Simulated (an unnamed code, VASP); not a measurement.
## One calculation of Ru, two programs

File INCAR:

```
SYSTEM = Ru
ALGO = Fast
EDIFF = 1E-7
ENCUT = 520
GGA = PS
ISIF = 2
ISMEAR = 0
LASPH = .TRUE.
LCHARG = .FALSE.
LREAL = .FALSE.
LWAVE = .FALSE.
NBANDS = 21
NELM = 60
PREC = Accurate
SIGMA = 0.15
```

KPOINTS

```
k-points
0
G
  18 18 10
  0 0 0
```

Contents of POSCAR:

```
Ru
1.0
    2.6896847532      0.0000000000      0.0000000000
   -1.3448423766      2.3293353245      0.0000000000
    0.0000000000      0.0000000000      4.2523798378
Ru
2
Direct
    0.2986452533      0.6666666667      0.2500000000
    0.7013547467      0.3333333333      0.7500000000
```

Input for the unnamed code:

```yaml
crystal:
  lattice:
    - [2.6896847532, 0.0, 0.0]
    - [-1.3448423766, 2.3293353245, 0.0]
    - [0.0, 0.0, 4.2523798378]
  atoms:
    - { symbol: Ru, position: [0.2986452533, 0.6666666667, 0.25] }
    - { symbol: Ru, position: [0.7013547467, 0.3333333333, 0.75] }
basis:
  ecutwfc: 420
kpoints:
  mp_grid: { grid: [18, 18, 10] }
hamiltonian:
  xc: pbesol
  pseudopotentials: { kind: paw, paw: { folder: soft_1 } }
scf:
  occupations: { method: gaussian, width: 0.15 }
output:
  forces: true
  stress: true
  eigenvalues: true
  write_density: true
  write_potential: true
  elf: true
  volumetric_format: npy
```

Change from the starting cell: mode 4 frozen in at -0.093 Å and mode 5 at +0.000 Å (largest displacements).

Alike in both runs: task single point; functional PBEsol; k mesh 18 × 18 × 10; occupations gaussian, width 0.15 eV; no spin polarisation.

|  | VASP | unnamed code |
| --- | --- | --- |
| version | VASP 6.6.1 | unnamed code |
| potentials or method | VASP PAW PBE potentials, release 64 (Ru_pv) | scalar-relativistic, plane waves, PAW |
| plane-wave cutoff (eV) | 520 | 420 |
| valence electrons in the cell | 28 | 32 |

```csv
,VASP,unnamed code,unnamed code less VASP
gap on the k mesh at the Fermi level (eV),none,none,-
pressure (GPa),1.7,1.8,+0.11
"traceless stress, the component that is largest in VASP (GPa)",3.50,3.48,-0.015
rms of the force components (eV/Å),0.792,0.793,+0.0008
```

VASP's potentials were made for PBE, not for PBEsol, and the unnamed code warns of the same on its side. Atom by atom the forces differ by 0.001 eV/Å (rms over components). A gap of «none» marks a metal or a gap that the smearing closes. The functional is the same, so the differences come from potentials, cutoffs and numerics. VASP's potentials hold 28 valence electrons a cell and the unnamed code's 32, so a difference there can come from the potentials and not from the codes.

Cost of the runs:

|  | unnamed code | VASP |
| --- | --- | --- |
| wall time | 16 s | not given |
| run on | 1 thread | 1 core |
| processor | Intel Xeon 6975P-C (Granite Rapids) | Intel Xeon 6975P-C (Granite Rapids) |
| launch command | `dft run input.yaml --threads 1 --pin off --max-ram 2048MiB --backend cpu --events-out ev --progress --plain --runs-dir out` | `mpirun -np 1 vasp_std > vasp.out` |

Each time is that of a single run on a shared host, so it is rough. A run may also have computed things that aren't shown. The unnamed code was a development build. These times show the scale of the cost.
